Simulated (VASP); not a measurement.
Here is a VASP 6.6.1 calculation.

Contents of INCAR:

```
PREC = Accurate
ENCUT = 500
EDIFF = 1E-6
ISMEAR = 0
SIGMA = 0.1
LREAL = F
LASPH = T
NELM = 120
ALGO = Normal
ISIF = 2
LWAVE = F
LCHARG = T
GGA = PE
LELF = T
LVHAR = T
NBANDS = 36
GGA_COMPAT = F
```

KPOINTS

```
regular mesh
0
Gamma
  4 4 1
```

File POSCAR:

```
AlB5Sb6
1.0
    3.8373397375      0.0000000000      0.0000000000
    0.0000000000      3.8373397375      0.0000000000
    0.0000000000      0.0000000000     16.3615396187
Al B Sb
1 5 6
Direct
    0.0000000000      0.0000000000      0.5000000000
    0.0000000000      0.0000000000      0.8429787324
    0.5000000000      0.5000000000      0.0000000000
    0.0000000000      0.0000000000      0.1570212676
    0.5000000000      0.5000000000      0.3139081485
    0.5000000000      0.5000000000      0.6860918515
    0.5000000000      0.0000000000      0.7644821828
    0.0000000000      0.5000000000      0.9215471263
    0.5000000000      0.0000000000      0.0784528737
    0.0000000000      0.5000000000      0.2355178172
    0.5000000000      0.0000000000      0.3927556940
    0.0000000000      0.5000000000      0.6072443060
```

Potentials or basis: VASP PAW PBE potentials, release 64 (Al, B, Sb).

Command:

```bash
$ cat potpaw_PBE.64/Al/POTCAR potpaw_PBE.64/B/POTCAR potpaw_PBE.64/Sb/POTCAR > POTCAR
$ mpirun -np 1 vasp_std > vasp.out
```

**Question.** Estimate the pressure.

**Answer.** 0.4 GPa.

**Question.** What does it give for the band gap on the k mesh?

**Answer.** 0.10 eV.

**Question.** Estimate the largest force.

**Answer.** 0.006 eV/Å.

Forces in eV/Å, atoms in the order of the input:
```
Al   0.000  0.000  0.000
B    0.000  0.000 -0.001
B    0.000  0.000  0.000
B    0.000  0.000  0.001
B    0.000  0.000 -0.004
B    0.000  0.000  0.004
Sb   0.000  0.000  0.005
Sb   0.000  0.000  0.002
Sb   0.000  0.000 -0.002
Sb   0.000  0.000 -0.005
Sb   0.000  0.000 -0.006
Sb   0.000  0.000  0.006
```

Caveat: semilocal functionals underestimate gaps, and a narrow one can read as zero; spin-orbit coupling is left out, which moves the levels of the heavy elements. A k mesh can miss the band edges.

Cost: the PBE single point behind this (12 atoms in its input) took 84 s of wall time on one MPI rank of Intel Xeon (Emerald Rapids). The host was shared with other jobs.
